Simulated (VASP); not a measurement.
Input of a VASP 6.6.1 run:

The input INCAR:

```
SYSTEM = Al4N
ALGO = Normal
DIPOL = 0.5 0.5 0.348
EDIFF = 1E-6
ENCUT = 520
GGA = PE
GGA_COMPAT = .FALSE.
IDIPOL = 3
ISIF = 2
ISMEAR = 0
LASPH = .TRUE.
LCHARG = .TRUE.
LDIPOL = .TRUE.
LELF = .TRUE.
LREAL = .FALSE.
LVACPOTAV = .TRUE.
LVHAR = .TRUE.
LWAVE = .FALSE.
NBANDS = 16
NELM = 120
NELMDL = -8
PREC = Accurate
SIGMA = 0.1
```

Contents of KPOINTS:

```
k-points
0
G
  9 7 1
  0 0 0
```

Contents of POSCAR:

```
Al4N
1.0
    2.8567582918      0.0000000000      0.0000000000
    0.0000000000      4.0400663207      0.0000000000
    0.0000000000      0.0000000000     19.7432786975
Al N
4 1
Direct
    0.5000000000      0.5000000000      0.2026005944
    0.0000000000      0.0000000000      0.2749482105
    0.5000000000      0.5000000000      0.3495466415
    0.0000000000      0.0000000000      0.4175232910
    0.0000000000      0.2000000000      0.4976889760
```

Potentials or basis: VASP PAW PBE potentials, release 64 (Al, N).

Command:

```sh
$ cat potpaw_PBE.64/Al/POTCAR potpaw_PBE.64/N/POTCAR > POTCAR
$ mpirun -np 1 vasp_std > vasp.out
```

Q: Predict the band gap on the k mesh.

A: Zero (an odd number of electrons rules out a gap without spin polarisation).

Q: Estimate the largest force.

A: 0.781 eV/Å.

Forces on the atoms (eV/Å):
```
Al   0.000  0.115  0.273
Al   0.000  0.008 -0.247
Al   0.000  0.084  0.077
Al   0.000 -0.771 -0.125
N    0.000  0.564  0.021
```

Cost: the PBE single point behind this (5 atoms in its input) needed 2.7 min of wall time on one MPI rank of Intel Xeon 8481C. The host was shared with other jobs.
